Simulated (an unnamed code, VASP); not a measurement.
# VH2 in VASP and in the unnamed code

The input INCAR:

```
ALGO = Normal
EDIFF = 1E-6
ENCUT = 500
GGA = PS
GGA_COMPAT = False
ISIF = 2
ISMEAR = -1
LASPH = True
LCHARG = False
LREAL = False
LWAVE = False
NBANDS = 14
NELM = 120
PREC = Accurate
SIGMA = 0.05
```

Contents of KPOINTS:

```
k-points
0
Gamma
  11 11 11
```

POSCAR

```
VH2
1.0
    0.0000000000      2.0975786559      2.0975786559
    2.0975786559      0.0000000000      2.0975786559
    2.0975786559      2.0975786559      0.0000000000
V H
1 2
Direct
   -0.0250000000     -0.0250000000     -0.0250000000
    0.7750000000      0.7750000000      0.7750000000
    0.2500000000      0.2500000000      0.2500000000
```

Input for the unnamed code:

```yaml
crystal:
  lattice:
    - [0.0, 2.0975786559, 2.0975786559]
    - [2.0975786559, 0.0, 2.0975786559]
    - [2.0975786559, 2.0975786559, 0.0]
  atoms:
    - { symbol: V, position: [-0.025, -0.025, -0.025] }
    - { symbol: H, position: [0.775, 0.775, 0.775] }
    - { symbol: H, position: [0.25, 0.25, 0.25] }
kpoints:
  mp_grid: { grid: [11, 11, 11] }
scf:
  occupations: { method: fermi_dirac, width: 0.05 }
hamiltonian:
  xc: pbesol
  pseudopotentials: { kind: all_electron, lapw: { basis_error: 0.001 } }
output:
  forces: true
  stress: true
  eigenvalues: true
  populations: true
```

Change from the starting cell: shortest bond scaled by 0.8.

Alike in both runs: task single point; functional PBEsol; k mesh 11 × 11 × 11; occupations fermi-dirac, width 0.05 eV; no spin polarisation.

|  | VASP | unnamed code |
| --- | --- | --- |
| version | VASP 6.6.1 | unnamed code |
| potentials or method | VASP PAW PBE potentials, release 64 (V_sv, H), cutoff 500 eV | all-electron LAPW, scalar-relativistic |

|  | VASP | unnamed code | unnamed code less VASP |
| --- | --- | --- | --- |
| pressure (GPa) | 6.5 | 6.5 | +0.05 |
| traceless stress, the component that is largest in VASP (GPa) | 12.64 | 12.55 | -0.086 |
| rms of the force components (eV/Å) | 2.314 | 2.303 | -0.0104 |

VASP's potentials were made for PBE, not for PBEsol. Atom by atom the forces differ by 0.010 eV/Å (rms over components). The unnamed code ran all-electron here, and VASP with PAW potentials.

Time and hardware:

- unnamed code: 40 s of wall time on 1 thread of an Arm Neoverse V1, started by `dft run input.yaml --threads 1 --pin off --max-ram 3072MiB --backend cpu --events-out ev --progress --plain --runs-dir out`.

Each run was timed once on a host shared with other jobs, which can slow it. A time includes anything else that the run computed. The unnamed code was a development build. These times show the scale of the cost.
